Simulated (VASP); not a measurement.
Here is a VASP 6.6.1 calculation.

INCAR

```
PREC     = Accurate       # precision mode
ENCUT    = 600            # plane-wave cutoff, eV
EDIFF    = 1E-6           # SCF threshold, eV
ISMEAR   = 0              # smearing method
SIGMA    = 0.1            # smearing width, eV
LREAL    = False          # projectors in reciprocal space
LASPH    = True           # aspherical terms in the spheres
NELM     = 200            # most SCF steps
ALGO     = Normal         # electronic algorithm
ISIF     = 2              # what is computed and relaxed
LWAVE    = False          # write WAVECAR
LCHARG   = False          # write CHGCAR
GGA      = PE             # functional
NBANDS   = 23             # bands
GGA_COMPAT= False        
LMAXMIX  = 6              # l up to which the mixer works
```

File KPOINTS:

```
regular mesh
0
Gamma
  6 6 6
```

File POSCAR:

```
TbO
1.0
    1.6345148065     -6.6394948597      0.0000000000
    1.6345148065      6.6394948597      0.0000000000
    0.0000000000      0.0000000000      3.2594064180
Tb O
2 2
Direct
    0.1418161215      0.8581838785      0.2500000000
    0.8581838785      0.1418161215      0.7500000000
    0.3188576284      0.6811423716      0.2500000000
    0.6811423716      0.3188576284      0.7500000000
```

Potentials or basis: VASP PAW PBE potentials, release 64 (Tb_3, O), 4f in core.

Command:

```console
$ cat potpaw_PBE.64/Tb_3/POTCAR potpaw_PBE.64/O/POTCAR > POTCAR
$ mpirun -np 1 vasp_std > vasp.out
```

Task: Estimate the largest force.

Result: 0.062 eV/Å.

Task: What does it give for the pressure?

Result: 0.4 GPa.

Task: Estimate the band gap on the k mesh.

Result: Zero (bands 15 and 16 overlap by 2.52 eV).

Forces in eV/Å, atoms in the order of the input:
```
Tb   0.000  0.062  0.000
Tb   0.000 -0.062  0.000
O    0.000  0.017  0.000
O    0.000 -0.017  0.000
```

Caveat: spin-orbit coupling is left out, which moves the levels of the heavy elements; the 4f electrons are frozen in the core, so they carry no moment and show no levels; the run has no spin polarisation. Spin polarisation is off, so any magnetic state and its effect on volume and gap are missing.

Timing: the PBE single point behind this (4 atoms in its input) took 1.9 min of wall time on one MPI rank of AMD EPYC 9R45 (Zen 5). The host was shared with other jobs.
